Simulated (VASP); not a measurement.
Wanted: the native input for a VASP 6.6.1 run.

| Quantity | Value |
| --- | --- |
| Task | single point |
| Functional | PBE |
| Potentials or basis | VASP PAW PBE potentials, release 64 (Ti_sv, O) |
| Cutoff | 600 eV |
| k mesh | 8 × 8 × 8 |
| Occupations | fermi-dirac, width 0.0612256 eV |
| Spin | no spin polarisation |
| Dipole correction | no |
| Further INCAR settings | ALGO = Normal; EDIFF = 1e-06; NBANDS = 53 |

The structure of Ti2O3 lies in POSCAR:

```
Ti2O3
1.0
    4.6724719063      0.0000000000      0.0000000000
    0.0000000000      4.6724719063      0.0000000000
    0.0000000000      0.0000000000      4.6724719063
Ti O
4 6
Direct
    0.2500000000      0.2500000000      0.2500000000
    0.7500000000      0.7500000000      0.2500000000
    0.7500000000      0.2500000000      0.7500000000
    0.2500000000      0.7500000000      0.7500000000
    0.5000000000      0.0000000000      0.0000000000
    0.0000000000      0.5000000000      0.0000000000
    0.0000000000      0.0000000000      0.5000000000
    0.5000000000      0.5000000000      0.0000000000
    0.5000000000      0.0000000000      0.5000000000
    0.0000000000      0.5000000000      0.5000000000
```

The input as run:

INCAR

```
  PREC = Accurate
  ENCUT = 600
  EDIFF = 1E-6
  ISMEAR = -1
  SIGMA = 0.06122561905347299
  LREAL = False
  LASPH = True
  NELM = 120
  ALGO = Normal
  ISIF = 2
  LWAVE = False
  LCHARG = False
  GGA = PE
  NBANDS = 53
  GGA_COMPAT = False
```

KPOINTS

```
Automatic mesh
0
Gamma
  8 8 8
```

Potentials or basis: VASP PAW PBE potentials, release 64 (Ti_sv, O).

Run with:

```sh
$ cat potpaw_PBE.64/Ti_sv/POTCAR potpaw_PBE.64/O/POTCAR > POTCAR
$ mpirun -np 1 vasp_std > vasp.out
```

Results of the run:

```
Pressure               : 15.1 GPa
Band gap on the k mesh : zero (bands 42 and 43 overlap by 0.31 eV)
```

Caveat: the cell stands under pressure; semilocal functionals often make such compounds metallic where correlation or magnetic order opens a gap, which also shifts bond lengths.

It took 5 min on 1 thread of Oxide Virtual Turin-like Processor, on a shared host, peak memory 0.3 GiB.
